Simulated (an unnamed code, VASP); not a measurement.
# One calculation of Lu2Sc3N, two programs

The input INCAR:

```
SYSTEM = Lu2Sc3N
PREC = Accurate ; ENCUT = 600
EDIFF = 1E-6 ; ISMEAR = 0
SIGMA = 0.1 ; LREAL = .FALSE.
LASPH = .TRUE. ; NELM = 80
ALGO = Normal ; ISIF = 3
LWAVE = .FALSE. ; LCHARG = .FALSE.
GGA = PE ; IBRION = 2
NSW = 90 ; EDIFFG = -0.04
```

The input KPOINTS:

```
regular mesh
0
G
  6 6 4
  0 0 0
```

The input POSCAR:

```
Lu2Sc3N
1.0
    5.5578677400      0.0000000000      0.0000000000
   -2.7789338700      4.8132546500      0.0000000000
    0.0000000000      0.0000000000      4.3120273500
Lu Sc N
2 3 1
Direct
    0.3333333300      0.6666666700      0.0000000000
    0.6666666700      0.3333333300      0.0000000000
    0.5000000000      0.0000000000      0.5000000000
    0.5000000000      0.5000000000      0.5000000000
    0.0000000000      0.5000000000      0.5000000000
    0.0000000000      0.0000000000      0.0000000000
```

Input for the unnamed code:

```yaml
crystal:
  lattice:
    - [5.55786774, 0.0, 0.0]
    - [-2.77893387, 4.81325465, 0.0]
    - [0.0, 0.0, 4.31202735]
  atoms:
    - { symbol: Lu, position: [0.33333333, 0.66666667, 0.0] }
    - { symbol: Lu, position: [0.66666667, 0.33333333, 0.0] }
    - { symbol: Sc, position: [0.5, 0.0, 0.5] }
    - { symbol: Sc, position: [0.5, 0.5, 0.5] }
    - { symbol: Sc, position: [0.0, 0.5, 0.5] }
    - { symbol: "N", position: [0.0, 0.0, 0.0] }
basis:
  ecutwfc: 420
kpoints:
  mp_grid: { grid: [6, 6, 4] }
hamiltonian:
  xc: pbe
scf:
  occupations: { method: gaussian, width: 0.1 }
  lower_state_search: "off"
output:
  forces: true
  stress: true
  eigenvalues: true
relax:
  adjacent_minimum: "off"
  f_tol: 0.04
  max_steps: 70
  cell: { stress_tol: 0.4 }
```

Change from the starting cell: species swapped into the SmAl3Pd2 type (P6/mmm, No. 191).

Alike in both runs: task relaxation of cell and atoms; functional PBE; k mesh 6 × 6 × 4; occupations gaussian, width 0.1 eV; no spin polarisation.

|  | VASP | unnamed code |
| --- | --- | --- |
| version | VASP 6.6.1 | unnamed code |
| potentials or method | VASP PAW PBE potentials, release 64 (Lu, Sc_sv, N), cutoff 600 eV | scalar-relativistic, plane waves, PAW |
| valence electrons in the cell | 88 | 88 |

|  | VASP | unnamed code | unnamed code less VASP |
| --- | --- | --- | --- |
| gap on the k mesh at the Fermi level, each at its own relaxed structure (eV) | none | none | - |
| relaxed volume (Å³/atom) | 26.56 | 26.67 | +0.105 |
| relaxed cell length with the largest relative difference (Å) | 5.763 | 5.807 | +0.0445 |

A gap of «none» marks a metal or a gap that the smearing closes.

The k mesh is coarse, so the values compare programs but aren't converged. Neither program's run includes spin-orbit coupling. Noted on VASP's run: the volume moved by over 15 %.

Time and hardware:

- unnamed code: 145 s of wall time on 1 thread of an Arm Neoverse V2, started by `dft run input.yaml --threads 1 --pin off --max-ram 2560MiB --backend cpu --events-out ev --progress --plain --runs-dir out`.

Each run was timed once on a host shared with other jobs, which can slow it. The unnamed code's time covers its whole relaxation, of 12 steps. The unnamed code was a development build. These times show the scale of the cost.
